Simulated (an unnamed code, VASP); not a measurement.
# One calculation of Zr, two programs

```
Zr
1.0
     3.36128    0.00000    0.00000
    -1.68064    2.79899    0.00000
     0.00000    0.00000    5.14700
Zr
2
Direct
  0.33333 0.66667 0.25000
  0.66667 0.33333 0.75000
```

Change from the starting cell: strain +0.0400 x Voigt [1, 0, 0, 0, 0, 0], atoms carried along.

Alike in both runs: task single point; functional PBEsol; k mesh 18 × 18 × 10; occupations gaussian, width 0.15 eV; no spin polarisation.

|  | VASP | unnamed code |
| --- | --- | --- |
| version | VASP 6.6.1 | unnamed code |
| potentials or method | VASP PAW PBE potentials, release 64 (Zr_sv) | scalar-relativistic, plane waves, PAW |
| plane-wave cutoff (eV) | 520 | 420 |
| valence electrons in the cell | 24 | 24 |

The unnamed code gave:

```
gap on the k mesh at the Fermi level (eV)                     : none
pressure (GPa)                                                : -6.4
traceless stress, the component that is largest in VASP (GPa) : -2.00
rms of the force components (eV/Å)                            : 0.046
```

Q: Which values does VASP return?

A: gap on the k mesh at the Fermi level (eV): none; pressure (GPa): -6.4; traceless stress, the component that is largest in VASP (GPa): -2.01; rms of the force components (eV/Å): 0.046.

VASP's potentials were made for PBE, not for PBEsol. Atom by atom the forces differ by 0.000 eV/Å (rms over components). A gap of «none» marks a metal or a gap that the smearing closes.

Cost of the runs:

|  | VASP | unnamed code |
| --- | --- | --- |
| wall time | not given | 20 s |
| run on | 1 core | 1 thread |
| processor | Intel Xeon 6975P-C (Granite Rapids) | Arm Neoverse V1 |
| launch command | `mpirun -np 1 vasp_std > vasp.out` | `dft run input.yaml --threads 1 --pin off --max-ram 2560MiB --backend cpu --events-out ev --progress --plain --runs-dir out` |

Each time is that of a single run on a host shared with other jobs, which can slow it. A time includes anything else that the run computed. The unnamed code was a development build.
